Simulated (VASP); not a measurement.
# In (Fm-3m) in VASP: further runs

Runs on In. Level: PBE. Tasks: electric field gradients.

All numbers are computed with VASP 6.6.1; they aren't measurements. Logs are shortened: lines on timing, memory, paths and dates and some standing lists are left out, and cuts for length are marked.

## 1. The cell of the first run

The structure is cubic, space group Fm-3m (No. 225). The conventional cell has a = 4.710 Å, b = 4.710 Å, c = 4.710 Å, α = 90.00°, β = 90.00°, γ = 90.00°. Within 4.4 Å of In (site symmetry m-3m) lie 12 In at 3.33 Å.

## 2. Electric field gradients, PBE (volume scaled by 0.95)

Input file INCAR:

```
PREC = Accurate ; ENCUT = 520
EDIFF = 1E-8 ; ISMEAR = -1
SIGMA = 0.05 ; LREAL = False
LASPH = True ; NELM = 100
ALGO = Normal ; ISIF = 2
LWAVE = False ; LCHARG = False
GGA = PE ; LEFG = True
NBANDS = 12
```

Input file KPOINTS:

```
regular mesh
0
Gamma
  15 15 15
```

Input file POSCAR:

```
In
1.0
    0.0000000000      2.3550024304      2.3550024304
    2.3550024304      0.0000000000      2.3550024304
    2.3550024304      2.3550024304      0.0000000000
In
1
Direct
    0.0000000000      0.0000000000      0.0000000000
```

Potentials or basis: VASP PAW PBE potentials, release 64 (In_d).

Started as:

```bash
cat potpaw_PBE.64/In_d/POTCAR > POTCAR
mpirun -np 1 vasp_std > vasp.out
```

OUTCAR:

```text
PREC = Accurate
   ENCUT = 520
   EDIFF = 1E-8
   ISMEAR = -1
   LREAL = False
   LASPH = True
   NELM = 100
   ISIF = 2
   GGA = PE

 ion  position               nearest neighbor table
   1  0.000  0.000  0.000-

  LATTYP: Found a face centered cubic cell.
 ALAT       =     4.7100048608

  Lattice vectors:

 A1 = (   0.0000000000,   2.3550024304,   2.3550024304)
 A2 = (   2.3550024304,   0.0000000000,   2.3550024304)
 A3 = (   2.3550024304,   2.3550024304,   0.0000000000)

Analysis of symmetry for initial positions (statically):
=====================================================================
 Subroutine PRICEL returns:
 Original cell was already a primitive cell.

 Routine SETGRP: Setting up the symmetry group for a
 face centered cubic supercell.

 Subroutine GETGRP returns: Found 48 space group operations
 (whereof 48 operations were pure point group operations)
 out of a pool of 48 trial point group operations.

The static configuration has the point symmetry O_h .

Analysis of symmetry for dynamics (positions and initial velocities):
=====================================================================
 Subroutine PRICEL returns:
 Original cell was already a primitive cell.

 Routine SETGRP: Setting up the symmetry group for a
 face centered cubic supercell.

 Subroutine GETGRP returns: Found 48 space group operations
 (whereof 48 operations were pure point group operations)
 out of a pool of 48 trial point group operations.

The dynamic configuration has the point symmetry O_h .

 Subroutine INISYM returns: Found 48 space group operations
 (whereof 48 operations are pure point group operations),
 and found     1 'primitive' translations

----------------------------------------------------------------------------------------

                                     Primitive cell

  volume of cell :      26.1219

  direct lattice vectors                    reciprocal lattice vectors
     0.000000000  2.355002430  2.355002430    -0.212314006  0.212314006  0.212314006
     2.355002430  0.000000000  2.355002430     0.212314006 -0.212314006  0.212314006
     2.355002430  2.355002430  0.000000000     0.212314006  0.212314006 -0.212314006

  length of vectors
     3.330476376  3.330476376  3.330476376     0.367738645  0.367738645  0.367738645

  position of ions in fractional coordinates (direct lattice)
     0.000000000  0.000000000  0.000000000

  ion indices of the primitive-cell ions
   primitive index   ion index
                 1           1

----------------------------------------------------------------------------------------

 KPOINTS: regular mesh

Automatic generation of k-mesh.
 Grid dimensions read from file:
 generate k-points for:   15   15   15

 Generating k-lattice:

  Cartesian coordinates                     Fractional coordinates (reciprocal lattice)
    -0.014154267  0.014154267  0.014154267     0.066666667  0.000000000  0.000000000
     0.014154267 -0.014154267  0.014154267     0.000000000  0.066666667  0.000000000
     0.014154267  0.014154267 -0.014154267     0.000000000  0.000000000  0.066666667

  Length of vectors
     0.024515910  0.024515910  0.024515910

  Shift w.r.t. Gamma in fractional coordinates (k-lattice)
     0.000000000  0.000000000  0.000000000

 Subroutine IBZKPT returns following result:
 ===========================================

 Found    120 irreducible k-points:

 Following reciprocal coordinates:
            Coordinates               Weight
  0.000000  0.000000  0.000000      1.000000
  0.066667  0.000000  0.000000      8.000000
  0.133333  0.000000  0.000000      8.000000
  0.200000  0.000000  0.000000      8.000000
  0.266667  0.000000  0.000000      8.000000
  0.333333  0.000000  0.000000      8.000000
[... 16 lines left out ...]
  0.133333  0.133333  0.000000      6.000000
  0.200000  0.133333  0.000000     24.000000
 [... further k-points ...]
   k-points           NKPTS =    120   k-points in BZ     NKDIM =    120   number of bands    NBANDS=     12
   number of dos      NEDOS =    301   number of ions     NIONS =      1
   total plane-waves  NPLWV =  21952
   dimension x,y,z NGX =    28 NGY =   28 NGZ =   28
   dimension x,y,z NGXF=    56 NGYF=   56 NGZF=   56
   ions per type =               1
   NGX,Y,Z   is equivalent  to a cutoff of  13.98, 13.98, 13.98 a.u.
   NGXF,Y,Z  is equivalent  to a cutoff of  27.95, 27.95, 27.95 a.u.
 SYSTEM =  unknown system
   PREC   = accura    normal or accurate (medium, high low for compatibility)
   ISTART =      0    job   : 0-new  1-cont  2-samecut
   ICHARG =      2    charge: 1-file 2-atom 10-const
   ISPIN  =      1    spin polarized calculation?
   LNONCOLLINEAR =      F non collinear calculations
   LSORBIT =      F    spin-orbit coupling
   LASPH  =      T    aspherical Exc in radial PAW
   ENCUT  =  520.0 eV  38.22 Ry    6.18 a.u.   6.19  6.19  6.19*2*pi/ulx,y,z
   NELM   =    100;   NELMIN=  2; NELMDL= -5     # of ELM steps
   EDIFF  = 0.1E-07   stopping-criterion for ELM
   LREAL  =      F    real-space projection
   EDIFFG = 0.1E-06   stopping-criterion for IOM
   NSW    =      0    number of steps for IOM
   IBRION =     -1    ionic relax: 0-MD 1-quasi-New 2-CG
   NFREE  =      0    steps in history (QN), initial steepest desc. (CG)
   ISIF   =      2    stress and relaxation
   ISYM   =      2    0-nonsym 1-usesym 2-fastsym
   POTIM  = 0.5000    time-step for ionic-motion
   TEBEG  =    0.0;   TEEND  =   0.0 temperature during run
   PSTRESS=    0.0 pullay stress
   NELECT =      13.0000    total number of electrons
   NUPDOWN=      -1.0000    fix difference up-down
   EMIN   =  10.00;   EMAX   =-10.00  energy-range for DOS
   EFERMI =   0.00;   METHOD = LEGACY
   ISMEAR =    -1;   SIGMA  =   0.05  broadening in eV -4-tet -1-fermi 0-gaus
   EFERMI_NEDOS =   21; number of points for ismear=-14 and -15
   IALGO  =     38    algorithm
   IMIX   =      4    mixing-type and parameters
     AMIX     =   0.40;   BMIX     =  1.00
     AMIX_MAG =   1.60;   BMIX_MAG =  1.00
  volume/ion in A,a.u.               =      26.12       176.28
  Fermi-wavevector in a.u.,A,eV,Ry     =   1.297342  2.451622 22.899927  1.683097
  Thomas-Fermi vector in A             =   2.428741
   LORBIT       =      0    0 simple, 1 ext, 2 COOP (PROOUT), +10 PAW based schemes
   GGA     = PE    functional components
   LHFCALC =     F    Hartree Fock is set to
   AEXX    =    0.0000 exact exchange contribution
   IVDW    =     0    specifies the selected vdW correction
   LEPSILON=     F    determine dielectric tensor
   LRPA    =     F    only Hartree local field effects (RPA)
 non-spin polarized calculation
  energy-cutoff  :      520.00
  volume of cell :       26.12
 maximum number of plane-waves:       725
 NGX is ok and might be reduce to    28
   NGX = 13   NGY = 13   NGZ = 13

 number of electron      13.0000004 magnetization

 Free energy of the ion-electron system (eV)
  ---------------------------------------------------
  ext. energy  EPLUGINS =         0.00000000
  ---------------------------------------------------
  free energy    TOTEN  =        -2.55202539 eV

  energy without entropy =       -2.54692331  energy(sigma->0) =       -2.54947435

 E-fermi :   7.5274     XC(G=0): -10.2615

 val. band max:        7.5170126745   @ k =  -0.4000   0.4000   0.1333
 cond. band min:       7.5355377520   @ k =  -0.3333   0.0667   0.0000
 fundamental gap:      0.0185250775
 Fermi energy:         7.5274319925

 k-point     1 :       0.0000    0.0000    0.0000
  band No.  band energies     occupation
      1      -7.0986      2.00000
      2      -7.0986      2.00000
      3      -7.0986      2.00000
      4      -6.9266      2.00000
      5      -6.9266      2.00000
      6      -2.0148      2.00000
      7      18.1290      0.00000
      8      18.1290      0.00000
      9      18.1290      0.00000
     10      19.0605      0.00000
     11      21.5411      0.00000
     12      21.5411      0.00000

 k-point     2 :       0.0667    0.0000    0.0000
  band No.  band energies     occupation
      1      -7.0998      2.00000
      2      -7.0908      2.00000
      3      -7.0908      2.00000
      4      -6.9275      2.00000
      5      -6.9275      2.00000
      6      -1.9174      2.00000
      7      16.8636      0.00000
      8      17.9490      0.00000
      9      17.9490      0.00000
     10      18.9003      0.00000
     11      21.8474      0.00000
     12      21.8474      0.00000
[... 316 lines left out ...]
 k-point    24 :       0.2000    0.1333    0.0000
  band No.  band energies     occupation
      1      -7.1476      2.00000
      2      -7.0208      2.00000
      3      -7.0160      2.00000
      4      -6.9782      2.00000
      5      -6.8877      2.00000
      6      -1.1311      2.00000
      7      14.0695      0.00000
      8      15.3329      0.00000
      9      16.4316      0.00000
     10      17.8808      0.00000
     11      19.0873      0.00000
     12      23.8740      0.00000

 [... further k-points ...]

------------------------ aborting loop because EDIFF is reached ----------------------------------------

  FORCE on cell =-STRESS in cart. coord.  units (eV):
  Direction    XX          YY          ZZ          XY          YZ          ZX
  --------------------------------------------------------------------------------------
  -------------------------------------------------------------------------------------
  Total        0.3182823      0.3182823      0.3182823     -0.0000000      0.0000000      0.0000000
  in kB       19.5217585     19.5217585     19.5217585     -0.0000000      0.0000000      0.0000000
  external PRESSURE =      19.5217585 kB  Pullay stress =       0.0000000 kB

 VOLUME and BASIS-vectors are now :
 -----------------------------------------------------------------------------
  energy-cutoff  :      520.00
  volume of cell :       26.12
      direct lattice vectors                 reciprocal lattice vectors
     0.000000000  2.355002430  2.355002430    -0.212314006  0.212314006  0.212314006
     2.355002430  0.000000000  2.355002430     0.212314006 -0.212314006  0.212314006
     2.355002430  2.355002430  0.000000000     0.212314006  0.212314006 -0.212314006

 POSITION                                       TOTAL-FORCE (eV/Angst)
 -----------------------------------------------------------------------------------
      0.00000      0.00000      0.00000        -0.000000      0.000000     -0.000000
 -----------------------------------------------------------------------------------
    total drift:                               -0.000000     -0.000000     -0.000000

  FREE ENERGIE OF THE ION-ELECTRON SYSTEM (eV)
  ---------------------------------------------------
  free  energy   TOTEN  =        -2.5520253939 eV

  energy  without entropy=       -2.5469233066  energy(sigma->0) =       -2.54947435

 Electric field gradients (V/A^2)
---------------------------------------------------------------------
 ion       V_xx      V_yy      V_zz      V_xy      V_xz      V_yz
---------------------------------------------------------------------
   1       0.000     0.000     0.000    -0.000    -0.000    -0.000
---------------------------------------------------------------------

 Electric field gradients after diagonalization (V/A^2)
 (convention: |V_zz| > |V_xx| > |V_yy|)
----------------------------------------------------------------------
 ion       V_xx      V_yy      V_zz     asymmetry (V_yy - V_xx)/ V_zz
----------------------------------------------------------------------
   1       0.000     0.000    -0.000       0.000
----------------------------------------------------------------------

           NMR quadrupolar parameters

 Cq : quadrupolar parameter    Cq=e*Q*V_zz/h
 eta: asymmetry parameters     (V_yy - V_xx)/ V_zz
 Q  : nuclear electric quadrupole moment in mb (millibarn)
----------------------------------------------------------------------
 ion       Cq(MHz)       eta       Q (mb)
----------------------------------------------------------------------
   1      -0.000       0.000       1.000
----------------------------------------------------------------------
```

It took 59 s on 1 thread of Intel Xeon Platinum 8259CL at 2.50GHz (Skylake/Cascade Lake), shared host; peak memory 0.17 GiB.

Results:

* Free energy: -2.5520 eV
* Pressure: 2.0 GPa

Caveat: without QUAD_EFG the Cq values of the log hold for a quadrupole moment of 1 mb, not for the nuclei; spin-orbit coupling is left out, which moves the levels of the heavy elements.

## 3. Electric field gradients, PBE (volume scaled by 0.95)

Input file INCAR:

```
SYSTEM = In
PREC     = Accurate       ! precision mode
ENCUT    = 520            ! plane-wave cutoff, eV
EDIFF    = 1E-8           ! SCF threshold, eV
ISMEAR   = -1             ! smearing method
SIGMA    = 0.05           ! smearing width, eV
LREAL    = .FALSE.        ! projectors in reciprocal space
LASPH    = .TRUE.         ! aspherical terms in the spheres
NELM     = 80             ! most SCF steps
ALGO     = Normal         ! electronic algorithm
ISIF     = 2              ! what is computed and relaxed
LWAVE    = .FALSE.        ! write WAVECAR
LCHARG   = .FALSE.        ! write CHGCAR
GGA      = PE             ! functional
LEFG     = .TRUE.       
NBANDS   = 12             ! bands
```

Input file KPOINTS:

```
regular mesh
0
G
  15 15 15
  0 0 0
```

POSCAR is that of step 2.

Potentials or basis: VASP PAW PBE potentials, release 64 (In_d).

Started as:

```bash
cat potpaw_PBE.64/In_d/POTCAR > POTCAR
mpirun -np 1 vasp_std > vasp.out
```

OUTCAR:

```text
SYSTEM = In
   PREC = Accurate
   ENCUT = 520
   EDIFF = 1E-8
   ISMEAR = -1
   LREAL = .FALSE.
   LASPH = .TRUE.
   NELM = 80
   ISIF = 2
   GGA = PE

 ion  position               nearest neighbor table
   1  0.000  0.000  0.000-

  LATTYP: Found a face centered cubic cell.
 ALAT       =     4.7100048608

  Lattice vectors:

 A1 = (   0.0000000000,   2.3550024304,   2.3550024304)
 A2 = (   2.3550024304,   0.0000000000,   2.3550024304)
 A3 = (   2.3550024304,   2.3550024304,   0.0000000000)

[... 564 lines left out ...]
    total drift:                               -0.000000     -0.000000     -0.000000

  FREE ENERGIE OF THE ION-ELECTRON SYSTEM (eV)
  ---------------------------------------------------
  free  energy   TOTEN  =        -2.5520253939 eV

  energy  without entropy=       -2.5469233066  energy(sigma->0) =       -2.54947435

 Electric field gradients (V/A^2)
---------------------------------------------------------------------
 ion       V_xx      V_yy      V_zz      V_xy      V_xz      V_yz
---------------------------------------------------------------------
   1       0.000     0.000     0.000    -0.000    -0.000    -0.000
---------------------------------------------------------------------

 Electric field gradients after diagonalization (V/A^2)
 (convention: |V_zz| > |V_xx| > |V_yy|)
----------------------------------------------------------------------
 ion       V_xx      V_yy      V_zz     asymmetry (V_yy - V_xx)/ V_zz
----------------------------------------------------------------------
   1       0.000     0.000    -0.000       0.000
----------------------------------------------------------------------

           NMR quadrupolar parameters

 Cq : quadrupolar parameter    Cq=e*Q*V_zz/h
 eta: asymmetry parameters     (V_yy - V_xx)/ V_zz
 Q  : nuclear electric quadrupole moment in mb (millibarn)
----------------------------------------------------------------------
 ion       Cq(MHz)       eta       Q (mb)
----------------------------------------------------------------------
   1      -0.000       0.000       1.000
----------------------------------------------------------------------
```

Wall time 62 s (1 thread of Intel Xeon Platinum 8259CL at 2.50GHz (Skylake/Cascade Lake), shared host); peak memory 0.18 GiB.

What came out:

| Property | Result |
| --- | --- |
| Free energy | -2.5520 eV |
| Pressure | 2.0 GPa |

Caveat: without QUAD_EFG the Cq values of the log hold for a quadrupole moment of 1 mb, not for the nuclei; spin-orbit coupling is left out, which moves the levels of the heavy elements.
